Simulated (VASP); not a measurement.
# BaZrO3 (l.bB) (Pm-3m) in VASP: notebook

BaZrO3 (l.bB) is run at these levels: LDA; tasks: single point.

Everything below comes from runs of VASP 6.6.1. Logs are shortened: lines on timing, memory, paths and dates and some standing lists are left out, and cuts for length are marked.

## 1. The cell of the first run

Symmetry: Pm-3m, No. 221, cubic system. Conventional cell: a = 4.148 Å, b = 4.148 Å, c = 4.148 Å, α = 90.00°, β = 90.00°, γ = 90.00°. Within 3.9 Å of Ba (site symmetry m-3m) lie 12 O at 2.93 Å and 8 Zr at 3.59 Å. Within 2.7 Å of Zr (site symmetry m-3m) lie 6 O at 2.07 Å. Within 2.7 Å of O (site symmetry 4/mmm) lie 2 Zr at 2.07 Å.

## 2. Single point, LDA

File INCAR:

```
SYSTEM = BaZrO3
PREC = Accurate
ENCUT = 600
EDIFF = 1E-6
ISMEAR = 0
SIGMA = 0.02
LREAL = .FALSE.
LASPH = .TRUE.
NELM = 120
ALGO = Normal
ISIF = 2
LWAVE = .FALSE.
LCHARG = .TRUE.
LELF = .TRUE.
LVHAR = .TRUE.
NBANDS = 28
GGA_COMPAT = .FALSE.
```

File KPOINTS:

```
regular mesh
0
G
  6 6 6
  0 0 0
```

File POSCAR:

```
BaZrO3
1.0
    4.1475222539      0.0000000000      0.0000000000
    0.0000000000      4.1475222539      0.0000000000
    0.0000000000      0.0000000000      4.1475222539
Ba Zr O
1 1 3
Direct
    0.0000000000      0.0000000000      0.0000000000
    0.5000000000      0.5000000000      0.5000000000
    0.5000000000      0.5000000000      0.0000000000
    0.0000000000      0.5000000000      0.5000000000
    0.5000000000      0.0000000000      0.5000000000
```

Potentials or basis: VASP PAW LDA potentials, release 64 (Ba_sv, Zr_sv, O).

Launch:

```console
cat potpaw_LDA.64/Ba_sv/POTCAR potpaw_LDA.64/Zr_sv/POTCAR potpaw_LDA.64/O/POTCAR > POTCAR
mpirun -np 1 vasp_std > vasp.out
```

OUTCAR:

```text
SYSTEM = BaZrO3
   PREC = Accurate
   ENCUT = 600
   EDIFF = 1E-6
   ISMEAR = 0
   LREAL = .FALSE.
   LASPH = .TRUE.
   NELM = 120
   ISIF = 2

 ion  position               nearest neighbor table
   1  0.000  0.000  0.000-   3 2.93   4 2.93   5 2.93   4 2.93   5 2.93   3 2.93   4 2.93   4 2.93
                             3 2.93   5 2.93   5 2.93   3 2.93   2 3.59   2 3.59   2 3.59   2 3.59
   2  0.500  0.500  0.500-   3 2.07   4 2.07   5 2.07   3 2.07   5 2.07   4 2.07   1 3.59   1 3.59
                             1 3.59   1 3.59   1 3.59   1 3.59   1 3.59   1 3.59
   3  0.500  0.500  0.000-   2 2.07   2 2.07   1 2.93   1 2.93   1 2.93   1 2.93
   4  0.000  0.500  0.500-   2 2.07   2 2.07   1 2.93   1 2.93   1 2.93   1 2.93
   5  0.500  0.000  0.500-   2 2.07   2 2.07   1 2.93   1 2.93   1 2.93   1 2.93

  LATTYP: Found a simple cubic cell.
 ALAT       =     4.1475222539

  Lattice vectors:

 A1 = (   4.1475222539,   0.0000000000,   0.0000000000)
 A2 = (   0.0000000000,   4.1475222539,   0.0000000000)
 A3 = (   0.0000000000,   0.0000000000,   4.1475222539)

Analysis of symmetry for initial positions (statically):
=====================================================================
 Subroutine PRICEL returns:
 Original cell was already a primitive cell.

 Routine SETGRP: Setting up the symmetry group for a
 simple cubic supercell.

 Subroutine GETGRP returns: Found 48 space group operations
[... 9 lines left out ...]

 Routine SETGRP: Setting up the symmetry group for a
 simple cubic supercell.

 Subroutine GETGRP returns: Found 48 space group operations
[... 11 lines left out ...]
                                     Primitive cell

  volume of cell :      71.3454

  direct lattice vectors                    reciprocal lattice vectors
     4.147522254  0.000000000  0.000000000     0.241107808  0.000000000  0.000000000
     0.000000000  4.147522254  0.000000000     0.000000000  0.241107808  0.000000000
     0.000000000  0.000000000  4.147522254     0.000000000  0.000000000  0.241107808

  length of vectors
     4.147522254  4.147522254  4.147522254     0.241107808  0.241107808  0.241107808

  position of ions in fractional coordinates (direct lattice)
     0.000000000  0.000000000  0.000000000
     0.500000000  0.500000000  0.500000000
     0.500000000  0.500000000  0.000000000
     0.000000000  0.500000000  0.500000000
     0.500000000  0.000000000  0.500000000

  ion indices of the primitive-cell ions
   primitive index   ion index
                 1           1
                 2           2
                 3           3
                 4           4
                 5           5

----------------------------------------------------------------------------------------

 KPOINTS: regular mesh

Automatic generation of k-mesh.
 Grid dimensions read from file:
 generate k-points for:    6    6    6

 Generating k-lattice:

  Cartesian coordinates                     Fractional coordinates (reciprocal lattice)
     0.040184635  0.000000000  0.000000000     0.166666667  0.000000000  0.000000000
     0.000000000  0.040184635  0.000000000     0.000000000  0.166666667  0.000000000
     0.000000000  0.000000000  0.040184635     0.000000000  0.000000000  0.166666667

  Length of vectors
     0.040184635  0.040184635  0.040184635

  Shift w.r.t. Gamma in fractional coordinates (k-lattice)
     0.000000000  0.000000000  0.000000000

 Subroutine IBZKPT returns following result:
 ===========================================

 Found     20 irreducible k-points:

 Following reciprocal coordinates:
            Coordinates               Weight
  0.000000  0.000000  0.000000      1.000000
  0.166667  0.000000  0.000000      6.000000
  0.333333  0.000000  0.000000      6.000000
  0.500000  0.000000  0.000000      3.000000
  0.166667  0.166667  0.000000     12.000000
  0.333333  0.166667  0.000000     24.000000
[... 12 lines left out ...]
  0.500000  0.500000  0.333333      6.000000
  0.500000  0.500000  0.500000      1.000000
   k-points           NKPTS =     20   k-points in BZ     NKDIM =     20   number of bands    NBANDS=     28
   number of dos      NEDOS =    301   number of ions     NIONS =      5
   total plane-waves  NPLWV =  46656
   dimension x,y,z NGX =    36 NGY =   36 NGZ =   36
   dimension x,y,z NGXF=    72 NGYF=   72 NGZF=   72
   ions per type =               1   1   3
   NGX,Y,Z   is equivalent  to a cutoff of  14.43, 14.43, 14.43 a.u.
   NGXF,Y,Z  is equivalent  to a cutoff of  28.86, 28.86, 28.86 a.u.
 SYSTEM =  BaZrO3
   PREC   = accura    normal or accurate (medium, high low for compatibility)
   ISTART =      0    job   : 0-new  1-cont  2-samecut
   ICHARG =      2    charge: 1-file 2-atom 10-const
   ISPIN  =      1    spin polarized calculation?
   LNONCOLLINEAR =      F non collinear calculations
   LSORBIT =      F    spin-orbit coupling
   LASPH  =      T    aspherical Exc in radial PAW
   ENCUT  =  600.0 eV  44.10 Ry    6.64 a.u.   8.28  8.28  8.28*2*pi/ulx,y,z
   NELM   =    120;   NELMIN=  2; NELMDL= -5     # of ELM steps
   EDIFF  = 0.1E-05   stopping-criterion for ELM
   LREAL  =      F    real-space projection
   EDIFFG = 0.1E-04   stopping-criterion for IOM
   NSW    =      0    number of steps for IOM
   IBRION =     -1    ionic relax: 0-MD 1-quasi-New 2-CG
   NFREE  =      0    steps in history (QN), initial steepest desc. (CG)
   ISIF   =      2    stress and relaxation
   ISYM   =      2    0-nonsym 1-usesym 2-fastsym
   POTIM  = 0.5000    time-step for ionic-motion
   TEBEG  =    0.0;   TEEND  =   0.0 temperature during run
   PSTRESS=    0.0 pullay stress
   NELECT =      40.0000    total number of electrons
   NUPDOWN=      -1.0000    fix difference up-down
   EMIN   =  10.00;   EMAX   =-10.00  energy-range for DOS
   EFERMI =   0.00;   METHOD = LEGACY
   ISMEAR =     0;   SIGMA  =   0.02  broadening in eV -4-tet -1-fermi 0-gaus
   EFERMI_NEDOS =   21; number of points for ismear=-14 and -15
   IALGO  =     38    algorithm
   IMIX   =      4    mixing-type and parameters
     AMIX     =   0.40;   BMIX     =  1.00
     AMIX_MAG =   1.60;   BMIX_MAG =  1.00
  volume/ion in A,a.u.               =      14.27        96.29
  Fermi-wavevector in a.u.,A,eV,Ry     =   1.349914  2.550968 24.793459  1.822268
  Thomas-Fermi vector in A             =   2.477462
   LORBIT       =      0    0 simple, 1 ext, 2 COOP (PROOUT), +10 PAW based schemes
   GGA     = CA    functional components
   LHFCALC =     F    Hartree Fock is set to
   AEXX    =    0.0000 exact exchange contribution
   IVDW    =     0    specifies the selected vdW correction
   LEPSILON=     F    determine dielectric tensor
   LRPA    =     F    only Hartree local field effects (RPA)
 non-spin polarized calculation
 Gauss-broadening in eV      SIGMA  =   0.02
  energy-cutoff  :      600.00
  volume of cell :       71.35
 maximum number of plane-waves:      2408
 NGX is ok and might be reduce to    36
   NGX = 17   NGY = 17   NGZ = 17

 number of electron      39.9999990 magnetization

 Free energy of the ion-electron system (eV)
  ---------------------------------------------------
  ext. energy  EPLUGINS =         0.00000000
  ---------------------------------------------------
  free energy    TOTEN  =       -45.74521547 eV

  energy without entropy =      -45.74521547  energy(sigma->0) =      -45.74521547

 E-fermi :   3.9597     XC(G=0): -11.3936

 val. band max:        3.7009466009   @ k =   0.5000   0.5000   0.5000
 cond. band min:       6.8341850191   @ k =   0.0000   0.0000   0.0000
 fundamental gap:      3.1332384183
 Fermi energy:         3.9596890646

 k-point     1 :       0.0000    0.0000    0.0000
  band No.  band energies     occupation
      1     -42.7663      2.00000
      2     -21.3418      2.00000
      3     -21.1511      2.00000
      4     -21.1511      2.00000
      5     -21.1511      2.00000
      6     -12.4086      2.00000
[... 20 lines left out ...]
     27      11.5368      0.00000
     28      11.5368      0.00000

 k-point     2 :       0.1667    0.0000    0.0000
  band No.  band energies     occupation
      1     -42.7653      2.00000
      2     -21.4222      2.00000
      3     -21.1489      2.00000
      4     -21.1489      2.00000
      5     -21.1258      2.00000
      6     -12.4299      2.00000
[... 20 lines left out ...]
     27      11.5392      0.00000
     28      12.0646      0.00000

 k-point     3 :       0.3333    0.0000    0.0000
  band No.  band energies     occupation
      1     -42.7632      2.00000
      2     -21.5657      2.00000
      3     -21.1445      2.00000
      4     -21.1445      2.00000
      5     -21.0855      2.00000
      6     -12.5686      2.00000
[... 20 lines left out ...]
     27      11.5386      0.00000
     28      11.7492      0.00000

 k-point     4 :       0.5000    0.0000    0.0000
  band No.  band energies     occupation
      1     -42.7622      2.00000
      2     -21.6327      2.00000
      3     -21.1423      2.00000
      4     -21.1423      2.00000
      5     -21.0670      2.00000
      6     -12.6434      2.00000
[... 20 lines left out ...]
     27      11.5311      0.00000
     28      12.3989      0.00000

 k-point     5 :       0.1667    0.1667    0.0000
  band No.  band energies     occupation
      1     -42.7643      2.00000
      2     -21.4413      2.00000
      3     -21.2244      2.00000
      4     -21.1467      2.00000
      5     -21.0874      2.00000
      6     -12.3800      2.00000
[... 20 lines left out ...]
     27      11.9763      0.00000
     28      11.9854      0.00000

 k-point     6 :       0.3333    0.1667    0.0000
  band No.  band energies     occupation
      1     -42.7622      2.00000
      2     -21.5359      2.00000
      3     -21.2378      2.00000
      4     -21.1425      2.00000
      5     -21.0850      2.00000
      6     -12.4416      2.00000
[... 339 lines left out ...]
      5     -21.1616      2.00000
      6     -11.5575      2.00000
[... 20 lines left out ...]
     27      12.1293      0.00000
     28      12.1293      0.00000

 k-point    18 :       0.5000    0.3333    0.3333
  band No.  band energies     occupation
      1     -42.7561      2.00000
      2     -21.4449      2.00000
      3     -21.3560      2.00000
      4     -21.3534      2.00000
      5     -21.1858      2.00000
      6     -11.4911      2.00000
[... 20 lines left out ...]
     27      12.1112      0.00000
     28      12.8477      0.00000

 k-point    19 :       0.5000    0.5000    0.3333
  band No.  band energies     occupation
      1     -42.7551      2.00000
      2     -21.4230      2.00000
      3     -21.4230      2.00000
      4     -21.3518      2.00000
      5     -21.1946      2.00000
      6     -11.3773      2.00000
[... 20 lines left out ...]
     27      12.3912      0.00000
     28      13.2184      0.00000

 k-point    20 :       0.5000    0.5000    0.5000
  band No.  band energies     occupation
      1     -42.7540      2.00000
      2     -21.4198      2.00000
      3     -21.4198      2.00000
      4     -21.4198      2.00000
      5     -21.1836      2.00000
      6     -11.0490      2.00000
[... 20 lines left out ...]
     27      13.0854      0.00000
     28      13.0854      0.00000

------------------------ aborting loop because EDIFF is reached ----------------------------------------

  FORCE on cell =-STRESS in cart. coord.  units (eV):
  Direction    XX          YY          ZZ          XY          YZ          ZX
  --------------------------------------------------------------------------------------
  -------------------------------------------------------------------------------------
  Total        0.5908218      0.5908218      0.5908218      0.0000000     -0.0000000      0.0000000
  in kB       13.2678623     13.2678623     13.2678623      0.0000000     -0.0000000      0.0000000
  external PRESSURE =      13.2678623 kB  Pullay stress =       0.0000000 kB

 VOLUME and BASIS-vectors are now :
 -----------------------------------------------------------------------------
  energy-cutoff  :      600.00
  volume of cell :       71.35
      direct lattice vectors                 reciprocal lattice vectors
     4.147522254  0.000000000  0.000000000     0.241107808  0.000000000  0.000000000
     0.000000000  4.147522254  0.000000000     0.000000000  0.241107808  0.000000000
     0.000000000  0.000000000  4.147522254     0.000000000  0.000000000  0.241107808

 POSITION                                       TOTAL-FORCE (eV/Angst)
 -----------------------------------------------------------------------------------
      0.00000      0.00000      0.00000         0.000000      0.000000      0.000000
      2.07376      2.07376      2.07376         0.000000      0.000000      0.000000
      2.07376      2.07376      0.00000         0.000000      0.000000      0.000000
      0.00000      2.07376      2.07376         0.000000      0.000000      0.000000
      2.07376      0.00000      2.07376         0.000000      0.000000      0.000000
 -----------------------------------------------------------------------------------
    total drift:                                0.000000      0.000000      0.000000

  FREE ENERGIE OF THE ION-ELECTRON SYSTEM (eV)
  ---------------------------------------------------
  free  energy   TOTEN  =       -45.7452154715 eV

  energy  without entropy=      -45.7452154715  energy(sigma->0) =      -45.74521547
```

Run time: 36 s. Hardware: 1 thread of Intel Xeon Platinum 8259CL at 2.50GHz (Skylake/Cascade Lake), shared host; peak memory 0.2 GiB.

What came out:

```
Free energy            : -45.7452 eV
Pressure               : 1.3 GPa
Band gap on the k mesh : 3.13 eV, indirect (least direct gap 3.31 eV)
```

Levels at points of the mesh, in eV from the valence-band top:
| k point | band 16 | band 17 | band 18 | band 19 | band 20 | band 21 | band 22 | band 23 | band 24 | band 25 |
| --- | --- | --- | --- | --- | --- | --- | --- | --- | --- | --- |
| (0.00, 0.00, 0.00) | -1.05 | -1.05 | -0.18 | -0.18 | -0.18 | 3.13 | 3.13 | 3.13 | 4.55 | 4.55 |
| (0.50, 0.00, 0.00) | -1.82 | -1.81 | -1.81 | -0.40 | -0.40 | 3.62 | 5.86 | 5.86 | 6.45 | 6.74 |
| (0.50, 0.50, 0.00) | -2.56 | -0.93 | -0.93 | -0.70 | -0.08 | 5.83 | 5.83 | 6.57 | 6.66 | 7.88 |
| (0.50, 0.50, 0.50) | -2.57 | -2.57 | 0.00 | 0.00 | 0.00 | 6.04 | 6.04 | 6.04 | 7.25 | 7.25 |

Caveat: spin-orbit coupling is left out, which moves the levels of the heavy elements.

## 3. Single point, LDA

File INCAR:

```
PREC     = Accurate       # precision mode
ENCUT    = 600            # plane-wave cutoff, eV
EDIFF    = 1E-6           # SCF threshold, eV
ISMEAR   = 0              # smearing method
SIGMA    = 0.02           # smearing width, eV
LREAL    = F              # projectors in reciprocal space
LASPH    = T              # aspherical terms in the spheres
NELM     = 120            # most SCF steps
ALGO     = Normal         # electronic algorithm
ISIF     = 2              # what is computed and relaxed
LWAVE    = F              # write WAVECAR
LCHARG   = T              # write CHGCAR
GGA      = CA             # functional
LELF     = T              # ELF
LVHAR    = T            
NBANDS   = 28             # bands
GGA_COMPAT= F
```

File KPOINTS:

```
Automatic mesh
0
Gamma
  6 6 6
```

POSCAR is that of step 2.

Potentials or basis: VASP PAW LDA potentials, release 64 (Ba_sv, Zr_sv, O).

Launch:

```console
cat potpaw_LDA.64/Ba_sv/POTCAR potpaw_LDA.64/Zr_sv/POTCAR potpaw_LDA.64/O/POTCAR > POTCAR
mpirun -np 1 vasp_std > vasp.out
```

Wall time 36 s (1 thread of Intel Xeon Platinum 8259CL at 2.50GHz (Skylake/Cascade Lake), shared host); peak memory 0.2 GiB.

The run converged. Its results:

| Item | Value |
| --- | --- |
| Free energy | -45.7452 eV |
| Pressure | 1.3 GPa |
| Band gap on the k mesh | 3.13 eV, indirect (least direct gap 3.31 eV) |

Levels at points of the mesh, in eV from the valence-band top:
```tsv
k point	band 17	band 18	band 19	band 20	band 21	band 22	band 23	band 24
(0.00, 0.00, 0.00)	-1.05	-0.18	-0.18	-0.18	3.13	3.13	3.13	4.55
(0.50, 0.00, 0.00)	-1.81	-1.81	-0.40	-0.40	3.62	5.86	5.86	6.45
(0.50, 0.50, 0.00)	-0.93	-0.93	-0.70	-0.08	5.83	5.83	6.57	6.66
(0.50, 0.50, 0.50)	-2.57	0.00	0.00	0.00	6.04	6.04	6.04	7.25
```

Caveat: spin-orbit coupling is left out, which moves the levels of the heavy elements. A hybrid or GW would open this gap; LDA tends to underestimate it.
